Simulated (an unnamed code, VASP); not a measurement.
**ZnS: VASP beside the unnamed code**

```xyz
8
Lattice="6.6071 0.0000 0.0000 0.0000 6.6071 0.0000 0.0000 0.0000 3.6456" Properties=species:S:1:pos:R:3 pbc="T T T"
Zn    4.4204    4.4204    1.8228
Zn    1.1169    5.4903    0.9114
Zn    2.1867    2.1867    0.0000
Zn    5.4903    1.1169    2.7342
S     5.4905    5.4905    0.0000
S     2.1870    4.4202    2.7342
S     1.1166    1.1166    1.8228
S     4.4202    2.1870    0.9114
```

Alike in both runs: functional PBE; k mesh 4 × 4 × 8; occupations gaussian, width 0.02 eV; no spin polarisation.

The unnamed code relaxed the structure, and its values are those at the end. VASP's run is a single point on that final structure, the one shown.

|  | VASP | unnamed code |
| --- | --- | --- |
| version | VASP 6.6.1 | unnamed code |
| potentials or method | VASP PAW PBE potentials, release 64 (Zn, S) | scalar-relativistic, plane waves, PAW |
| plane-wave cutoff (eV) | 520 | 420 |
| valence electrons in the cell | 72 | 72 |

|  | VASP | unnamed code | unnamed code less VASP |
| --- | --- | --- | --- |
| gap on the k mesh at the Fermi level (eV) | 1.59 | 1.59 | 0.000 |
| least direct gap on the mesh (eV) | 1.74 | 1.74 | -0.001 |
| pressure (GPa) | 0.2 | 0.0 | -0.16 |

How long it took:

- unnamed code: 107 s of wall time on 1 thread of an Arm Neoverse V1, started by `dft run input.yaml --threads 1 --pin off --max-ram 2560MiB --backend cpu --events-out ev --progress --plain --runs-dir out`.

Each time is that of a single run on a shared host, so it is rough. The unnamed code's time covers its whole relaxation, of 4 steps. The unnamed code was a development build.
